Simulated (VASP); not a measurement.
# Zr3SiO8 (P1) in VASP: single point with PBEsol

Aim: the single point of Zr3SiO8 with PBEsol.

Everything below comes from runs of VASP 6.6.1. Logs are shortened: lines on timing, memory, paths and dates and some standing lists are left out, and cuts for length are marked.

**1. The cell of the first run**

The typed cell holds 12 atoms: a = 5.125 Å, b = 5.182 Å, c = 5.308 Å, α = 90.00°, β = 99.56°, γ = 90.00°.

**2. Single point, PBEsol**

File INCAR:

```
ALGO = Normal ; EDIFF = 1E-6
ENCUT = 600 ; GGA = PS
GGA_COMPAT = False ; ISIF = 2
ISMEAR = 0 ; LASPH = True
LCHARG = False ; LREAL = False
LWAVE = False ; NBANDS = 56
NELM = 120 ; PREC = Accurate
SIGMA = 0.1
```

File KPOINTS:

```
k-points
0
Gamma
  4 4 4
```

File POSCAR:

```
Zr3SiO8
1.0
    5.1247400601      0.0000000000      0.0000000000
    0.0000000000      5.1815485682      0.0000000000
   -0.8814259939      0.0000000000      5.2341712210
Si Zr O
1 3 8
Direct
    0.2761357800      0.4580646800      0.7079073300
    0.7238642200      0.9580646800      0.7920926700
    0.7238642200      0.5419353200      0.2920926700
    0.2761357800      0.0419353200      0.2079073300
    0.4479978200      0.7425259500      0.9785779900
    0.5520021800      0.2425259500      0.5214220100
    0.5520021800      0.2574740500      0.0214220100
    0.4479978200      0.7574740500      0.4785779900
    0.0683607800      0.3307588800      0.3462527800
    0.9316392200      0.8307588800      0.1537472200
    0.9316392200      0.6692411200      0.6537472200
    0.0683607800      0.1692411200      0.8462527800
```

Potentials or basis: VASP PAW PBE potentials, release 64 (Si, Zr_sv, O).

Run with:

```sh
$ cat potpaw_PBE.64/Si/POTCAR potpaw_PBE.64/Zr_sv/POTCAR potpaw_PBE.64/O/POTCAR > POTCAR
$ mpirun -np 1 vasp_std > vasp.out
```

OUTCAR:

```text
EDIFF = 1E-6
   ENCUT = 600
   GGA = PS
   ISIF = 2
   ISMEAR = 0
   LASPH = True
   LREAL = False
   NELM = 120
   PREC = Accurate

 ion  position               nearest neighbor table
   1  0.276  0.458  0.708-  12 2.04  11 2.06   9 2.14   5 2.14   6 2.17   8 2.24   7 2.25   3 3.32
                             4 3.42   4 3.42   2 3.44   2 3.44   3 3.47
   2  0.724  0.958  0.792-  11 2.04  12 2.06  10 2.14   6 2.14   5 2.17   7 2.24   8 2.25   4 3.32
                             3 3.42   3 3.42   1 3.44   1 3.44   4 3.47   4 3.56
   3  0.724  0.542  0.292-  10 2.04   9 2.06  11 2.14   7 2.14   8 2.17   6 2.24   5 2.25   1 3.32
                             2 3.42   2 3.42   4 3.44   4 3.44   1 3.47
   4  0.276  0.042  0.208-   9 2.04  10 2.06  12 2.14   8 2.14   7 2.17   5 2.24   6 2.25   2 3.32
                             1 3.42   1 3.42   3 3.44   3 3.44   2 3.47   2 3.56
   5  0.448  0.743  0.979-   1 2.14   2 2.17   4 2.24   3 2.25
   6  0.552  0.243  0.521-   2 2.14   1 2.17   3 2.24   4 2.25
   7  0.552  0.257  0.021-   3 2.14   4 2.17   2 2.24   1 2.25
   8  0.448  0.757  0.479-   4 2.14   3 2.17   1 2.24   2 2.25
   9  0.068  0.331  0.346-   4 2.04   3 2.06   1 2.14
  10  0.932  0.831  0.154-   3 2.04   4 2.06   2 2.14
  11  0.932  0.669  0.654-   2 2.04   1 2.06   3 2.14
  12  0.068  0.169  0.846-   1 2.04   2 2.06   4 2.14

  LATTYP: Found a simple monoclinic cell.
 ALAT       =     5.1247400601
 B/A-ratio  =     1.0110851492
 C/A-ratio  =     1.0357340465
 COS(beta)  =    -0.1660602777

  Lattice vectors:

 A1 = (   5.1247400601,   0.0000000000,   0.0000000000)
 A2 = (   0.0000000000,   5.1815485682,   0.0000000000)
 A3 = (  -0.8814259939,   0.0000000000,   5.2341712210)

Analysis of symmetry for initial positions (statically):
=====================================================================
 Subroutine PRICEL returns:
 Original cell was already a primitive cell.

 Routine SETGRP: Setting up the symmetry group for a
 simple monoclinic supercell.

 Subroutine GETGRP returns: Found  1 space group operations
 (whereof  1 operations were pure point group operations)
 out of a pool of  4 trial point group operations.

The static configuration has the point symmetry C_1 .

Analysis of symmetry for dynamics (positions and initial velocities):
=====================================================================
 Subroutine PRICEL returns:
 Original cell was already a primitive cell.

 Routine SETGRP: Setting up the symmetry group for a
 simple monoclinic supercell.

 Subroutine GETGRP returns: Found  1 space group operations
 (whereof  1 operations were pure point group operations)
 out of a pool of  4 trial point group operations.

The dynamic configuration has the point symmetry C_1 .

 Subroutine INISYM returns: Found  1 space group operations
 (whereof  1 operations are pure point group operations),
 and found     1 'primitive' translations

----------------------------------------------------------------------------------------

                                     Primitive cell

  volume of cell :     138.9887

  direct lattice vectors                    reciprocal lattice vectors
     5.124740060  0.000000000  0.000000000     0.195131848  0.000000000  0.032859889
     0.000000000  5.181548568  0.000000000     0.000000000  0.192992498  0.000000000
    -0.881425994  0.000000000  5.234171221     0.000000000  0.000000000  0.191052214

  length of vectors
     5.124740060  5.181548568  5.307867760     0.197879283  0.192992498  0.191052214

  position of ions in fractional coordinates (direct lattice)
     0.276135780  0.458064680  0.707907330
     0.723864220  0.958064680  0.792092670
     0.723864220  0.541935320  0.292092670
     0.276135780  0.041935320  0.207907330
     0.447997820  0.742525950  0.978577990
     0.552002180  0.242525950  0.521422010
     0.552002180  0.257474050  0.021422010
     0.447997820  0.757474050  0.478577990
     0.068360780  0.330758880  0.346252780
     0.931639220  0.830758880  0.153747220
     0.931639220  0.669241120  0.653747220
     0.068360780  0.169241120  0.846252780

  ion indices of the primitive-cell ions
   primitive index   ion index
                 1           1
                 2           2
                 3           3
                 4           4
                 5           5
                 6           6
                 7           7
                 8           8
                 9           9
                10          10
                11          11
                12          12

----------------------------------------------------------------------------------------

 KPOINTS: k-points

Automatic generation of k-mesh.
 Grid dimensions read from file:
 generate k-points for:    4    4    4

 Generating k-lattice:

  Cartesian coordinates                     Fractional coordinates (reciprocal lattice)
     0.048782962  0.000000000  0.008214972     0.250000000  0.000000000 -0.000000000
     0.000000000  0.048248124  0.000000000     0.000000000  0.250000000  0.000000000
     0.000000000  0.000000000  0.047763053     0.000000000  0.000000000  0.250000000

  Length of vectors
     0.049469821  0.048248124  0.047763053

  Shift w.r.t. Gamma in fractional coordinates (k-lattice)
     0.000000000  0.000000000  0.000000000

 Subroutine IBZKPT returns following result:
 ===========================================

 Found     36 irreducible k-points:

 Following reciprocal coordinates:
            Coordinates               Weight
  0.000000  0.000000  0.000000      1.000000
  0.250000  0.000000 -0.000000      2.000000
  0.500000  0.000000 -0.000000      1.000000
  0.000000  0.250000  0.000000      2.000000
  0.250000  0.250000 -0.000000      2.000000
 -0.250000  0.250000  0.000000      2.000000
[... 16 lines left out ...]
  0.000000  0.500000  0.250000      2.000000
  0.250000  0.500000  0.250000      2.000000
 [... further k-points ...]
   k-points           NKPTS =     36   k-points in BZ     NKDIM =     36   number of bands    NBANDS=     56
   number of dos      NEDOS =    301   number of ions     NIONS =     12
   total plane-waves  NPLWV =  74088
   dimension x,y,z NGX =    42 NGY =   42 NGZ =   42
   dimension x,y,z NGXF=    84 NGYF=   84 NGZF=   84
   ions per type =               1   3   8
   NGX,Y,Z   is equivalent  to a cutoff of  13.62, 13.48, 13.15 a.u.
   NGXF,Y,Z  is equivalent  to a cutoff of  27.25, 26.95, 26.31 a.u.
 SYSTEM =  unknown system
   PREC   = accura    normal or accurate (medium, high low for compatibility)
   ISTART =      0    job   : 0-new  1-cont  2-samecut
   ICHARG =      2    charge: 1-file 2-atom 10-const
   ISPIN  =      1    spin polarized calculation?
   LNONCOLLINEAR =      F non collinear calculations
   LSORBIT =      F    spin-orbit coupling
   LASPH  =      T    aspherical Exc in radial PAW
   ENCUT  =  600.0 eV  44.10 Ry    6.64 a.u.  10.24 10.35 10.60*2*pi/ulx,y,z
   NELM   =    120;   NELMIN=  2; NELMDL= -5     # of ELM steps
   EDIFF  = 0.1E-05   stopping-criterion for ELM
   LREAL  =      F    real-space projection
   EDIFFG = 0.1E-04   stopping-criterion for IOM
   NSW    =      0    number of steps for IOM
   IBRION =     -1    ionic relax: 0-MD 1-quasi-New 2-CG
   NFREE  =      0    steps in history (QN), initial steepest desc. (CG)
   ISIF   =      2    stress and relaxation
   ISYM   =      2    0-nonsym 1-usesym 2-fastsym
   POTIM  = 0.5000    time-step for ionic-motion
   TEBEG  =    0.0;   TEEND  =   0.0 temperature during run
   PSTRESS=    0.0 pullay stress
   NELECT =      88.0000    total number of electrons
   NUPDOWN=      -1.0000    fix difference up-down
   EMIN   =  10.00;   EMAX   =-10.00  energy-range for DOS
   EFERMI =   0.00;   METHOD = LEGACY
   ISMEAR =     0;   SIGMA  =   0.10  broadening in eV -4-tet -1-fermi 0-gaus
   EFERMI_NEDOS =   21; number of points for ismear=-14 and -15
   IALGO  =     38    algorithm
   IMIX   =      4    mixing-type and parameters
     AMIX     =   0.40;   BMIX     =  1.00
     AMIX_MAG =   1.60;   BMIX_MAG =  1.00
  volume/ion in A,a.u.               =      11.58        78.16
  Fermi-wavevector in a.u.,A,eV,Ry     =   1.405754  2.656490 26.887069  1.976144
  Thomas-Fermi vector in A             =   2.528183
   LORBIT       =      0    0 simple, 1 ext, 2 COOP (PROOUT), +10 PAW based schemes
   GGA     = PS    functional components
   LHFCALC =     F    Hartree Fock is set to
   AEXX    =    0.0000 exact exchange contribution
   IVDW    =     0    specifies the selected vdW correction
   LEPSILON=     F    determine dielectric tensor
   LRPA    =     F    only Hartree local field effects (RPA)
 non-spin polarized calculation
 Gauss-broadening in eV      SIGMA  =   0.10
  energy-cutoff  :      600.00
  volume of cell :      138.99
 maximum number of plane-waves:      4660
 NGX is ok and might be reduce to    42
   NGX = 21   NGY = 21   NGZ = 21

 number of electron      87.9999994 magnetization

 Free energy of the ion-electron system (eV)
  ---------------------------------------------------
  ext. energy  EPLUGINS =         0.00000000
  ---------------------------------------------------
  free energy    TOTEN  =      -110.38872557 eV

  energy without entropy =     -110.38872557  energy(sigma->0) =     -110.38872557

 E-fermi :   5.8166     XC(G=0): -11.4238

 val. band max:        5.3504635917   @ k =   0.0000   0.0000   0.0000
 cond. band min:       7.0234079477   @ k =   0.5000   0.0000  -0.0000
 fundamental gap:      1.6729443560
 Fermi energy:         5.8166251412

 k-point     1 :       0.0000    0.0000    0.0000
  band No.  band energies     occupation
      1     -42.0614      2.00000
      2     -42.0029      2.00000
      3     -41.9734      2.00000
      4     -20.7329      2.00000
      5     -20.6156      2.00000
      6     -20.5749      2.00000
[... 48 lines left out ...]
     55      12.1497      0.00000
     56      12.4610      0.00000

 k-point     2 :       0.2500    0.0000   -0.0000
  band No.  band energies     occupation
      1     -42.0555      2.00000
      2     -42.0080      2.00000
      3     -41.9742      2.00000
      4     -20.6735      2.00000
      5     -20.5757      2.00000
      6     -20.5594      2.00000
[... 48 lines left out ...]
     55      12.2231      0.00000
     56      12.4083      0.00000

 k-point     3 :       0.5000    0.0000   -0.0000
  band No.  band energies     occupation
      1     -42.0476      2.00000
      2     -42.0152      2.00000
      3     -41.9748      2.00000
      4     -20.6224      2.00000
      5     -20.5037      2.00000
      6     -20.4867      2.00000
[... 1172 lines left out ...]
 k-point    23 :       0.0000    0.5000    0.2500
  band No.  band energies     occupation
      1     -42.0522      2.00000
      2     -42.0053      2.00000
      3     -41.9802      2.00000
      4     -20.6164      2.00000
      5     -20.5133      2.00000
      6     -20.4847      2.00000
[... 48 lines left out ...]
     55      12.3864      0.00000
     56      12.6329      0.00000

 k-point    24 :       0.2500    0.5000    0.2500
  band No.  band energies     occupation
      1     -42.0465      2.00000
      2     -42.0107      2.00000
      3     -41.9803      2.00000
      4     -20.6338      2.00000
      5     -20.5200      2.00000
      6     -20.4743      2.00000
[... 48 lines left out ...]
     55      12.3921      0.00000
     56      12.5112      0.00000

 [... further k-points ...]
[... 5 lines left out ...]
  --------------------------------------------------------------------------------------
  -------------------------------------------------------------------------------------
  Total      -10.2358703     -9.9404581     -8.7473481     -1.0301398     -0.1447849     -0.3235094
  in kB     -117.9929381   -114.5876046   -100.8341520    -11.8748306     -1.6689926     -3.7292209
  external PRESSURE =    -111.1382316 kB  Pullay stress =       0.0000000 kB

 VOLUME and BASIS-vectors are now :
 -----------------------------------------------------------------------------
  energy-cutoff  :      600.00
  volume of cell :      138.99
      direct lattice vectors                 reciprocal lattice vectors
     5.124740060  0.000000000  0.000000000     0.195131848  0.000000000  0.032859889
     0.000000000  5.181548568  0.000000000     0.000000000  0.192992498  0.000000000
    -0.881425994  0.000000000  5.234171221     0.000000000  0.000000000  0.191052214

 POSITION                                       TOTAL-FORCE (eV/Angst)
 -----------------------------------------------------------------------------------
      0.79116      2.37348      3.70531        -1.710021     -0.314381     -0.931661
      3.01144      4.96426      4.14595        -0.135843     -0.064314     -0.277774
      3.45216      2.80806      1.52886        -0.104768     -0.222608     -0.095294
      1.23187      0.21729      1.08822        -0.022912      0.223176      0.166405
      1.43333      3.84743      5.12204        -0.566405     -1.649139     -1.350716
      2.36927      1.25666      2.72921        -1.255509      0.972202      0.823334
      2.80999      1.33411      0.11213        -0.427791      0.342302     -0.555743
      1.87404      3.92489      2.50496        -0.369115     -0.903431      0.922333
      0.04514      1.71384      1.81235         0.623900      0.598601      1.739238
      4.63889      4.30462      0.80474        -0.120688      0.296413     -0.106417
      4.19818      3.46771      3.42182         2.259996     -1.408950      0.502609
     -0.39558      0.87693      4.42943         1.829156      2.130129     -0.836314
 -----------------------------------------------------------------------------------
    total drift:                                0.000077     -0.000095     -0.000037

  FREE ENERGIE OF THE ION-ELECTRON SYSTEM (eV)
  ---------------------------------------------------
  free  energy   TOTEN  =      -110.3887255707 eV

  energy  without entropy=     -110.3887255707  energy(sigma->0) =     -110.38872557
```

Run time: 5.6 min. Hardware: 1 thread of Oxide Virtual Turin-like, shared host; peak memory 0.39 GiB.

Results:

```yaml
Free_energy: -110.3887 eV
Pressure: -11.1 GPa
Largest_force: 2.930 eV/Å
Band_gap_on_the_k_mesh: 1.67 eV (least direct gap 1.75 eV)
```

Forces on the atoms (eV/Å):
```
Si  -1.710 -0.314 -0.932
Zr  -0.136 -0.064 -0.278
Zr  -0.105 -0.223 -0.095
Zr  -0.023  0.223  0.166
O   -0.566 -1.649 -1.351
O   -1.256  0.972  0.823
O   -0.428  0.342 -0.556
O   -0.369 -0.903  0.922
O    0.624  0.599  1.739
O   -0.121  0.296 -0.106
O    2.260 -1.409  0.503
O    1.829  2.130 -0.836
```

Levels at points of the mesh, in eV from the valence-band top:
```csv
k point,band 42,band 43,band 44,band 45,band 46,band 47
"(0.00, 0.00, 0.00)",-0.51,-0.33,0.00,1.89,4.27,4.52
"(0.50, 0.00, 0.00)",-0.55,-0.50,-0.08,1.67,4.10,4.69
"(0.00, 0.50, 0.00)",-0.75,-0.55,-0.41,2.25,4.56,4.60
"(0.50, 0.50, 0.00)",-0.88,-0.70,-0.54,2.44,4.03,4.36
"(0.00, 0.00, 0.50)",-0.74,-0.59,-0.47,2.53,4.16,4.59
"(0.50, 0.00, 0.50)",-0.87,-0.62,-0.49,2.46,3.81,4.30
"(0.00, 0.50, 0.50)",-0.88,-0.64,-0.64,2.89,4.34,4.52
"(0.50, 0.50, 0.50)",-1.03,-0.77,-0.72,2.90,4.18,4.24
```

Caveat: the cell stands under tension; the PAW data sets were made with another functional, which shifts forces and pressure a little.
